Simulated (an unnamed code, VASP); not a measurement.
**In in VASP and in the unnamed code**

```xyz
1
Lattice="-1.6020 1.6282 2.4756 1.6282 -1.6020 2.4756 1.5261 1.5261 -2.4583" Properties=species:S:1:pos:R:3 pbc="T T T"
In    0.0000    0.0000    0.0000
```

Alike in both runs: task single point; functional LDA; k mesh 12 × 12 × 14; occupations fermi-dirac, width 0.1 eV; no spin polarisation.

|  | VASP | unnamed code |
| --- | --- | --- |
| version | VASP 6.6.1 | unnamed code |
| potentials or method | VASP PAW LDA potentials, release 64 (In_d), cutoff 520 eV | plane waves (500 eV) with PAW, scalar-relativistic |
| valence electrons in the cell | 13 | 13 |

```tsv
	VASP	unnamed code	unnamed code less VASP
pressure (GPa)	0.0	0.0	-0.04
```

LDA's correlation is that of Perdew and Zunger in VASP and of Perdew and Wang (1992) in the unnamed code.

Cost of the runs:

|  | VASP | unnamed code |
| --- | --- | --- |
| wall time | not given | 5 s |
| run on | 1 core | 2 threads |
| processor | Intel Xeon Platinum 8259CL (Skylake/Cascade Lake) | Arm Neoverse V1 |
| launch command | `mpirun -np 1 vasp_std > vasp.out` | `dft run input.yaml --threads 2 --pin off --max-ram 5120MiB --backend cpu --events-out ev --progress --plain --runs-dir out` |

Each time is that of a single run on a shared host, so it is rough. A time includes anything else that the run computed. The unnamed code was a development build. These times show the scale of the cost.
